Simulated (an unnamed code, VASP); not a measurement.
## One calculation of NbSi2, two programs

```
CELL_PARAMETERS angstrom
4.81281 0.00000 0.00000
-2.40640 4.16801 0.00000
0.00000 0.00000 6.61389
ATOMIC_POSITIONS crystal
Nb 0.50000 0.00000 0.00000
Nb 0.50000 0.50000 0.66667
Nb 0.00000 0.50000 0.33333
Si 0.15923 0.31846 0.00000
Si 0.84077 0.15923 0.66667
Si 0.68154 0.84077 0.33333
Si 0.84077 0.68154 0.00000
Si 0.15923 0.84077 0.66667
Si 0.31846 0.15923 0.33333
```

Alike in both runs: functional PBE; k mesh 12 × 12 × 6; occupations gaussian, width 0.1 eV; no spin polarisation.

The unnamed code relaxed the structure, and its values are those at the end. VASP's run is a single point on that final structure, the one shown.

```csv
,VASP,unnamed code
version,VASP 6.6.1,unnamed code
potentials or method,"VASP PAW PBE potentials, release 64 (Nb_sv, Si)","scalar-relativistic, plane waves, PAW"
plane-wave cutoff (eV),520,420
valence electrons in the cell,63,63
```

```csv
,VASP,unnamed code,unnamed code less VASP
gap on the k mesh at the Fermi level (eV),none,none,-
pressure (GPa),-0.3,0.0,+0.23
```

A gap of «none» marks a metal or a gap that the smearing closes.

How long it took:

|  | unnamed code | VASP |
| --- | --- | --- |
| wall time | 157 s | not given |
| run on | 1 thread | 1 core |
| processor | Arm Neoverse V1 | AMD EPYC 7R13 (Zen 3) |
| launch command | `dft run input.yaml --threads 1 --pin off --max-ram 2560MiB --backend cpu --events-out ev --progress --plain --runs-dir out` | `mpirun -np 1 vasp_std > vasp.out` |

Each run was timed once on a host shared with other jobs, which can slow it. The unnamed code's time covers its whole relaxation, of 3 steps. The unnamed code was a development build.
